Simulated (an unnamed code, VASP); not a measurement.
## Two plane-wave programs on K2Ta2Ga

```
K Ta Ga
1.0
    -2.26351    2.26351    5.93892
     2.26351   -2.26351    5.93892
     2.26351    2.26351   -5.93892
K Ta Ga
2 2 1
Direct
  0.62600 0.62600 0.00000
  0.37400 0.37400 0.00000
  0.25000 0.75000 0.50000
  0.75000 0.25000 0.50000
  0.00000 0.00000 0.00000
```

Alike in both runs: task single point; functional PBE; k mesh 6 × 6 × 6; occupations gaussian, width 0.1 eV; no spin polarisation.

|  | VASP | unnamed code |
| --- | --- | --- |
| version | VASP 6.6.1 | unnamed code |
| potentials or method | VASP PAW PBE potentials, release 64 (K_sv, Ta_pv, Ga_d) | scalar-relativistic, plane waves, PAW |
| plane-wave cutoff (eV) | 520 | 420 |
| valence electrons in the cell | 53 | 57 |

|  | VASP | unnamed code | unnamed code less VASP |
| --- | --- | --- | --- |
| gap on the k mesh at the Fermi level (eV) | none | none | - |
| pressure (GPa) | 6.1 | 5.7 | -0.37 |
| traceless stress, the component that is largest in VASP (GPa) | 3.26 | 3.28 | +0.017 |
| rms of the force components (eV/Å) | 1.193 | 1.172 | -0.0204 |

Atom by atom the forces differ by 0.020 eV/Å (rms over components). A gap of «none» marks a metal or a gap that the smearing closes. VASP's potentials hold 53 valence electrons a cell and the unnamed code's 57, so a difference there can come from the potentials and not from the codes.

Spin-orbit coupling is off throughout.

Time and hardware:

|  | VASP | unnamed code |
| --- | --- | --- |
| wall time | not given | 6.1 s |
| run on | 1 core | 1 thread |
| processor | Intel Xeon 6975P-C (Granite Rapids) | Arm Neoverse V2 |
| launch command | `mpirun -np 1 vasp_std > vasp.out` | `dft run input.yaml --threads 1 --pin off --max-ram 2560MiB --backend cpu --events-out ev --progress --plain --runs-dir out` |

Each time is that of a single run on a host shared with other jobs, which can slow it. A time includes anything else that the run computed. The unnamed code was a development build.
